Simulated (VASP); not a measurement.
The system is RbCl.

```
Rb Cl
1.0
     0.00000    3.27400    3.27400
     3.27400    0.00000    3.27400
     3.27400    3.27400    0.00000
Rb Cl
1 1
Direct
  0.00000 0.00000 0.00000
  0.50000 0.50000 0.50000
```

Base run:

| Item | Value |
| --- | --- |
| Program | VASP 6.6.1 |
| Functional | PBE |
| Potentials or basis | VASP PAW PBE potentials, release 64 (Rb_sv, Cl) |
| Cutoff | 500 eV |
| k mesh | 7 × 7 × 7 |
| Occupations | fermi-dirac, width 0.05 eV |
| Spin | no spin polarisation |

Its results: band gap on the k mesh 5.05 eV, direct; pressure 1.2 GPa.

Question: After a change of settings the same cell gave: band gap on the k mesh 4.60 eV, direct; pressure -1.4 GPa. Which change was it?
A. functional from PBE to PBEsol; occupations from fermi-dirac, width 0.05 eV to gaussian, width 0.1 eV
B. functional from PBE to PBEsol; dispersion from none to D3(BJ)
C. functional from PBE to LDA; potentials or basis from VASP PAW PBE potentials, release 64 (Rb_sv, Cl) to VASP PAW LDA potentials, release 64 (Rb_sv, Cl)
D. functional from PBE to RPBE; occupations from fermi-dirac, width 0.05 eV to gaussian, width 0.1 eV

Answer: C.

Wall-clock times with 2 atoms in the input: LDA single point, 26 s; PBEsol+D3(BJ) single point, 46 s; PBEsol single point, 49 s; RPBE single point, 51 s; PBE single point (2 runs), 57 to 59 s each. They ran on one MPI rank of AMD EPYC 7R13 or Intel Xeon 8259CL. This isn't a like-for-like benchmark. The hosts were shared, so the times are rough.
